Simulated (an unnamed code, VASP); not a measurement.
**ZrS: VASP beside the unnamed code**

The input POSCAR:

```
ZrS
1.0
    0.0000000000      2.5714135354      2.5714135354
    2.5714135354      0.0000000000      2.5714135354
    2.5714135354      2.5714135354      0.0000000000
Zr S
1 1
Direct
    0.0000000000      0.0000000000      0.0000000000
    0.5000000000      0.5000000000      0.5000000000
```

INCAR.step1

```
  PREC = Accurate
  ENCUT = 520
  ISMEAR = -1
  SIGMA = 0.05
  LREAL = F
  LASPH = T
  NELM = 150
  LMAXMIX = 4
  LDAU = T
  LDAUTYPE = 2
  LDAUL = 2 -1
  LDAUU = 4.5 0
  LDAUJ = 0 0
  NBANDS = 16
  GGA = PE
  ALGO = Normal
  EDIFF = 1E-4
  LWAVE = T
  LCHARG = F
```

File INCAR.step2:

```
  PREC = Accurate
  ENCUT = 520
  EDIFF = 1E-6
  ISMEAR = -1
  SIGMA = 0.05
  LREAL = F
  LASPH = T
  NELM = 150
  ALGO = Normal
  ISIF = 2
  LWAVE = F
  LCHARG = F
  LMAXMIX = 4
  LDAU = T
  LDAUTYPE = 2
  LDAUL = 2 -1
  LDAUU = 4.5 0
  LDAUJ = 0 0
  LDAUPRINT = 1
  METAGGA = R2SCAN
  LMIXTAU = T
  LUSE_VDW = T
  IVDW_NL = 2
  BPARAM = 11.95
  CPARAM = 0.0093
  NBANDS = 16
  ISTART = 1
```

Contents of KPOINTS:

```
regular mesh
0
Gamma
  9 9 9
```

File input.yaml:

```yaml
crystal:
  lattice:
    - [0.0, 2.5714135354, 2.5714135354]
    - [2.5714135354, 0.0, 2.5714135354]
    - [2.5714135354, 2.5714135354, 0.0]
  atoms:
    - { symbol: Zr, position: [0.0, 0.0, 0.0] }
    - { symbol: S, position: [0.5, 0.5, 0.5] }
hamiltonian:
  xc: r2scan
  pseudopotentials: { kind: paw }
  dispersion: rvv10
  hubbard:
    sites: [{ species: Zr, l: d, u_eff: 4.5 }]
    projectors: all-electron-atomic
kpoints:
  mp_grid: { grid: [9, 9, 9] }
scf:
  occupations: { method: fermi_dirac, width: 0.05 }
output:
  forces: true
  stress: true
  eigenvalues: true
  write_density: true
  write_potential: true
  elf: true
  volumetric_format: npy
```

Alike in both runs: task single point; functional r2SCAN; dispersion rVV10; k mesh 9 × 9 × 9; occupations fermi-dirac, width 0.05 eV; no spin polarisation; Hubbard terms Zr d U = 4.5 eV.

|  | VASP | unnamed code |
| --- | --- | --- |
| version | VASP 6.6.1 | unnamed code |
| potentials or method | VASP PAW PBE potentials, release 64 (Zr_sv, S) | unnamed-code PAW |
| plane-wave cutoff (eV) | 520 | 500 |
| valence electrons in the cell | 18 | 18 |

|  | VASP | unnamed code | unnamed code less VASP |
| --- | --- | --- | --- |
| gap on the k mesh at the Fermi level (eV) | none | none | - |
| pressure (GPa) | 14.4 | 5.1 | -9.32 |

VASP's potentials were made for PBE, not for r2SCAN. The programs project onto different local orbitals, so the same U acts differently, and such runs can settle in different states. A gap of «none» marks a metal or a gap that the smearing closes.

Run times:

|  | VASP | unnamed code |
| --- | --- | --- |
| wall time | not given | 4.4 s |
| run on | 1 core | 1 thread |
| processor | Intel Xeon 8259CL | Intel Xeon Platinum 8581C (Emerald Rapids) |
| launch command | `mpirun -np 1 vasp_std > vasp.out` | `dft run input.yaml --threads 1 --pin off --max-ram 2560MiB --backend cpu --events-out ev --progress --plain --runs-dir out` |

Each run was timed once on a host shared with other jobs, which can slow it. A run may also have computed things that aren't shown. The unnamed code was a development build. These times show the scale of the cost.
